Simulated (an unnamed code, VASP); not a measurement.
**In8SbAs7: VASP beside the unnamed code**

```
In Sb As
1.0
    -6.14550    0.00000    6.14550
    -6.14550   -6.14550    0.00000
     0.00000   -6.14550    6.14550
In Sb As
8 1 7
Direct
  0.99556 0.51331 0.99556
  0.99556 0.99556 0.99556
  0.99899 0.50034 0.50034
  0.99556 0.99556 0.51331
  0.50034 0.50034 0.99899
  0.51331 0.99556 0.99556
  0.50034 0.50034 0.50034
  0.50034 0.99899 0.50034
  0.12500 0.12500 0.12500
  0.12548 0.62452 0.12548
  0.12548 0.12548 0.62452
  0.12548 0.62452 0.62452
  0.62452 0.12548 0.12548
  0.62452 0.62452 0.12548
  0.62452 0.12548 0.62452
  0.62500 0.62500 0.62500
```

Alike in both runs: functional PBEsol; k mesh 4 × 4 × 4; occupations gaussian, width 0.1 eV; no spin polarisation.

The unnamed code relaxed the structure, and its values are those at the end. VASP's run is a single point on that final structure, the one shown.

|  | VASP | unnamed code |
| --- | --- | --- |
| version | VASP 6.6.1 | unnamed code |
| potentials or method | VASP PAW PBE potentials, release 64 (In_d, Sb, As) | scalar-relativistic, plane waves, PAW |
| plane-wave cutoff (eV) | 500 | 420 |
| valence electrons in the cell | 144 | 224 |

|  | VASP | unnamed code | unnamed code less VASP |
| --- | --- | --- | --- |
| gap on the k mesh at the Fermi level (eV) | none | none | - |
| pressure (GPa) | 0.0 | -0.1 | -0.08 |

VASP's potentials were made for PBE, not for PBEsol. A gap of «none» marks a metal or a gap that the smearing closes. With one functional, cell and mesh, what is left measures potentials, basis and numerics. VASP's potentials hold 144 valence electrons a cell and the unnamed code's 224, so a difference there can come from the potentials and not from the codes.

Spin-orbit coupling is off throughout.

Time and hardware:

- unnamed code: 141 s of wall time on 4 threads of an Arm Neoverse N1, started by `dft run input.yaml --threads 4 --pin off --max-ram 10240MiB --backend cpu --events-out ev --progress --plain --runs-dir out`.

Each run was timed once on a shared host, so it is rough. The unnamed code's time covers its whole relaxation, of 5 steps. The unnamed code was a development build.
